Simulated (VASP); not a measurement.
# TiAl14N16 (a cell with a defect) in VASP: settings compared, part 2 of 2

VASP 6.6.1. Earlier steps stand in the parts before.

### 4 Single point, PBE

INCAR

```
PREC = Accurate ; ENCUT = 520
EDIFF = 1E-6 ; ISMEAR = -1
SIGMA = 0.01 ; LREAL = Auto
LASPH = T ; NELM = 120
ALGO = Normal ; ISIF = 2
LWAVE = F ; LCHARG = F
GGA = PE ; NBANDS = 88
NELECT = 136.0 ; GGA_COMPAT = F
```

KPOINTS

```
Automatic mesh
0
Gamma
  1 1 1
```

POSCAR

```
TiAl14N16
1.0
    6.2595139102      0.0000000601      0.0000000000
   -3.1297570100      5.4208980298      0.0000000000
    0.0000000000      0.0000000000     10.0348065900
Ti N Al
1 16 14
Direct
    0.3324192560      0.1663606466      0.2384179116
    0.3435879596      0.1551944806      0.4179255607
    0.1595294578      0.3392462686      0.1819983868
    0.3384901977      0.1602899956      0.9524796834
    0.1662841925      0.3324989796      0.7573240886
    0.3427362707      0.6875563214      0.4401536339
    0.1557779185      0.8179674305      0.1897864856
    0.3404265613      0.6813270904      0.9428559740
    0.1678091567      0.8374452044      0.6892196219
    0.8112265152      0.1560301216      0.4401319167
    0.6808049552      0.3429948016      0.1897788515
    0.8174538544      0.1583509158      0.9428523751
    0.6613266218      0.3309567184      0.6892123304
    0.8317881194      0.6669776565      0.4471678058
    0.6684728725      0.8302889286      0.1925171327
    0.8333046304      0.6654690236      0.9367285205
    0.6657564440      0.8330177058      0.6907611069
    0.3338515317      0.1649243930      0.7537060094
    0.1633149478      0.3354662669      0.9697203551
    0.3317060535      0.6609006836      0.2585456452
    0.1725507147      0.8348783639      0.4926440167
    0.3345731941      0.6692103032      0.7470659510
    0.1648581857      0.8282138341      0.9989459902
    0.8378654109      0.1670588500      0.2585227684
    0.6639090440      0.3262143201      0.4926338807
    0.8295677363      0.1641998409      0.7470645341
    0.6705626983      0.3339181618      0.9989391630
    0.8311047121      0.6676696641      0.2555212272
    0.6603278623      0.8384442591      0.4954619419
    0.8319212866      0.6668500705      0.7416000081
    0.6651209127      0.8336518470      1.0012131338
```

Run with:

```sh
$ cat potpaw_PBE.64/Ti_sv/POTCAR potpaw_PBE.64/N/POTCAR potpaw_PBE.64/Al/POTCAR > POTCAR
$ mpirun -np 1 vasp_gam > vasp.out
```

Run time: 86 s. Hardware: 1 thread of Intel Xeon 8481C, shared host; peak memory 0.42 GiB.

Results (log left out):

```yaml
Free_energy: -210.2694 eV
Largest_force: 0.064 eV/Å
```

Forces in eV/Å, atoms in the order of the input:
```
Ti  -0.011 -0.007 -0.031
N    0.007 -0.003  0.063
N   -0.024  0.015  0.001
N    0.000  0.000 -0.009
N   -0.003  0.002 -0.004
N    0.007  0.005 -0.001
N    0.002 -0.021 -0.003
N    0.000 -0.005  0.001
N    0.001  0.002 -0.007
N    0.000 -0.008  0.000
N    0.020  0.011 -0.003
N    0.005  0.003  0.001
N    0.001  0.000 -0.006
N   -0.004  0.003  0.008
N   -0.002  0.002  0.004
N    0.001  0.000  0.010
N    0.001  0.000 -0.009
Al  -0.001 -0.001  0.007
Al   0.003 -0.002 -0.002
Al   0.011  0.007 -0.012
Al  -0.009 -0.001  0.001
Al   0.002 -0.003  0.002
Al   0.001  0.003  0.003
Al  -0.001 -0.010 -0.010
Al  -0.003  0.008  0.002
Al   0.003  0.002  0.001
Al  -0.003 -0.004  0.004
Al  -0.008  0.004 -0.001
Al   0.008 -0.004 -0.002
Al  -0.003  0.002 -0.001
Al  -0.002  0.002 -0.006
```

Levels at points of the mesh, in eV from the Fermi level:
```
           k point  band 64  band 65  band 66  band 67  band 68  band 69  band 70  band 71  band 72  band 73
(0.00, 0.00, 0.00)    -2.46    -2.42    -2.00    -0.93    -0.26     1.71     1.74     1.83     2.15     2.27
```

Caveat: the k points lie up to 1.16 Å⁻¹ apart, too coarse for converged energies, forces and pressures; the cell carries a net charge on a neutralising background, which shifts energy and pressure; the cell is charged against a uniform background, so pressure and absolute levels hang on convention.

### 5 Single point, PBE

INCAR

```
SYSTEM = TiAl14N16
ALGO = Normal
EDIFF = 1E-6
ENCUT = 520
GGA = PE
GGA_COMPAT = .FALSE.
ISIF = 2
ISMEAR = -1
LASPH = .TRUE.
LCHARG = .FALSE.
LREAL = Auto
LWAVE = .FALSE.
NBANDS = 88
NELECT = 136.0
NELM = 120
PREC = Accurate
SIGMA = 0.01
```

KPOINTS

```
k-points
0
G
  1 1 1
  0 0 0
```

POSCAR

```
TiAl14N16
1.0
    6.2595139102      0.0000000601      0.0000000000
   -3.1297570100      5.4208980298      0.0000000000
    0.0000000000      0.0000000000     10.0348065900
Ti N Al
1 16 14
Direct
    0.1686948402      0.3309020476      0.4795852690
    0.3359585965      0.1636358177      0.4759382163
    0.1546709009      0.3449232507      0.2066934004
    0.3318525375      0.1677364328      0.9392531999
    0.1632410919      0.3363447424      0.6905671896
    0.3435711714      0.6800647914      0.4448701097
    0.1544436095      0.8141647825      0.1866726783
    0.3350549539      0.6645998095      0.9442049891
    0.1643961574      0.8281549824      0.6960159855
    0.8195325215      0.1560241198      0.4448678865
    0.6854243625      0.3451458001      0.1866750080
    0.8349901117      0.1645355959      0.9442063804
    0.6714366412      0.3351922348      0.6960171071
    0.8348179355      0.6647731954      0.4446783651
    0.6653487144      0.8342445542      0.1945284468
    0.8312467189      0.6683408989      0.9415114673
    0.6671259775      0.8324682224      0.6937672934
    0.3318552103      0.1677337451      0.7458874966
    0.1687195126      0.3308712094      1.0169135833
    0.3270876050      0.6727774365      0.2422478349
    0.1632917236      0.8300824807      0.5014253709
    0.3315234635      0.6640586953      0.7536747459
    0.1668548767      0.8356506412      1.0065454435
    0.8268157819      0.1725053333      0.2422475321
    0.6695107833      0.3362997468      0.5014254994
    0.8355302405      0.1680656712      0.7536774212
    0.6639385198      0.3327348537      1.0065467034
    0.8369391448      0.6626529388      0.2418384964
    0.6702121921      0.8293827866      0.5019527385
    0.8338318329      0.6657583044      0.7541221231
    0.6667670589      0.8328242310      1.0020494055
```

Run with:

```sh
$ cat potpaw_PBE.64/Ti_sv/POTCAR potpaw_PBE.64/N/POTCAR potpaw_PBE.64/Al/POTCAR > POTCAR
$ mpirun -np 1 vasp_gam > vasp.out
```

Wall time 58 s (1 thread of Intel Xeon 8481C, shared host); peak memory 0.42 GiB.

Results (log left out):

```yaml
Free_energy: -209.4220 eV
Largest_force: 0.070 eV/Å
```

Forces on the atoms (eV/Å):
```
Ti  -0.037  0.022  0.012
N    0.060 -0.035 -0.004
N   -0.002  0.001  0.000
N    0.006 -0.004  0.004
N    0.005 -0.003  0.011
N    0.000  0.034 -0.013
N   -0.001 -0.002  0.002
N   -0.002  0.003  0.002
N   -0.001  0.000  0.003
N   -0.030 -0.018 -0.013
N    0.001  0.002  0.002
N   -0.003  0.001  0.002
N   -0.001  0.001  0.003
N    0.001 -0.001 -0.004
N    0.001  0.000  0.010
N    0.002 -0.001  0.004
N    0.002 -0.001  0.000
Al   0.001 -0.001 -0.007
Al   0.002 -0.001 -0.006
Al   0.007  0.004  0.012
Al   0.000 -0.004 -0.002
Al  -0.002 -0.001 -0.005
Al  -0.002  0.006 -0.009
Al   0.001 -0.008  0.012
Al   0.003  0.001 -0.003
Al   0.001  0.002 -0.006
Al  -0.006 -0.002 -0.009
Al  -0.005  0.003  0.007
Al   0.001  0.000  0.002
Al   0.000 -0.001 -0.002
Al  -0.001  0.000 -0.002
```

Levels at points of the mesh, in eV from the Fermi level:
```csv
k point,band 66,band 67,band 68,band 69,band 70,band 71
"(0.00, 0.00, 0.00)",-2.20,-0.58,-0.38,0.62,0.96,1.37
```

Caveat: the k points lie up to 1.16 Å⁻¹ apart, too coarse for converged energies, forces and pressures; the cell carries a net charge on a neutralising background, which shifts energy and pressure; the cell is charged against a uniform background, so pressure and absolute levels hang on convention.
